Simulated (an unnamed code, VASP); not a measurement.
# AgAu in VASP and in the unnamed code

INCAR

```
SYSTEM = AgAu
PREC = Accurate
ENCUT = 520
EDIFF = 1E-8
ISMEAR = -1
SIGMA = 0.05
LREAL = .FALSE.
LASPH = .TRUE.
NELM = 80
ALGO = Normal
ISIF = 2
LWAVE = .FALSE.
LCHARG = .FALSE.
LEFG = .TRUE.
NBANDS = 18
```

The input KPOINTS:

```
regular mesh
0
G
  14 14 14
  0 0 0
```

The input POSCAR:

```
AgAu
1.0
    1.1568882568      0.6679297465      3.7547123121
   -1.1568882568      0.6679297465      3.7547123121
    0.0000000000     -1.3358594930      3.7547123121
Ag Au
1 1
Direct
    0.0000000000      0.0000000000      0.0000000000
    0.5000000000      0.5000000000      0.5000000000
```

Input for the unnamed code:

```yaml
crystal:
  lattice:
    - [1.1568882568, 0.6679297465, 3.7547123121]
    - [-1.1568882568, 0.6679297465, 3.7547123121]
    - [0.0, -1.335859493, 3.7547123121]
  atoms:
    - { symbol: Ag, position: [0.0, 0.0, 0.0] }
    - { symbol: Au, position: [0.5, 0.5, 0.5] }
kpoints:
  mp_grid: { grid: [14, 14, 14] }
  band_path:
    path:
      - [0.0, 0.0, 0.0]
      - [0.5, 0.5, 0.5]
      - [0.8122365143, 0.1877634857, 0.5]
      - [0.5, -0.1877634857, 0.1877634857]
      - [0.5, 0.0, 0.0]
      - [0.0, 0.0, 0.0]
      - [0.3438817429, -0.3438817429, 0.0]
      - [0.6561182571, 0.0, 0.3438817429]
      - [0.5, 0.0, 0.5]
    npoints: 6
scf:
  occupations: { method: fermi_dirac, width: 0.05 }
hamiltonian:
  xc: lda
  pseudopotentials: { kind: paw }
output:
  forces: true
  stress: true
  eigenvalues: true
  efg: { contact_densities: true }
  populations: true
```

Change from the starting cell: volume scaled by 0.5, PAW files.

Alike in both runs: task electric field gradients; functional LDA; k mesh 14 × 14 × 14; occupations fermi-dirac, width 0.05 eV; no spin polarisation.

|  | VASP | unnamed code |
| --- | --- | --- |
| version | VASP 6.6.1 | unnamed code |
| potentials or method | VASP PAW LDA potentials, release 64 (Ag, Au) | PAW with the unnamed code's default frozen-core files, scalar-relativistic |
| plane-wave cutoff (eV) | 520 | 420 |
| valence electrons in the cell | 22 | 38 |

The unnamed code gave:

* pressure (GPa): 564.8
* traceless stress, the component that is largest in VASP (GPa): 4.98
* size of Vzz on the site where it differs most (V/Å²): 71.8

Task: What did VASP give for the same quantities?

Result: Pressure (GPa): 574.4; traceless stress, the component that is largest in VASP (GPa): 4.53; size of Vzz on the site where it differs most (V/Å²): 123.5.

LDA's correlation is that of Perdew and Zunger in VASP and of Perdew and Wang (1992) in the unnamed code. Both programs put the cell under a high pressure, so it lies far from rest at this level. VASP's potentials hold 22 valence electrons a cell and the unnamed code's 38, so a difference there can come from the potentials and not from the codes.

Neither program's run includes spin-orbit coupling. Noted on VASP's run: the cell as given lies far from equilibrium.

Run times:

- unnamed code: 5.5 s of wall time on 1 thread of an Intel Xeon 6975P-C (Granite Rapids), started by `dft run input.yaml --threads 1 --pin off --max-ram 2048MiB --backend cpu --events-out ev --progress --plain --runs-dir out`.

Each time is that of a single run on a host shared with other jobs, which can slow it. A time includes anything else that the run computed. The unnamed code was a development build. These times show the scale of the cost.
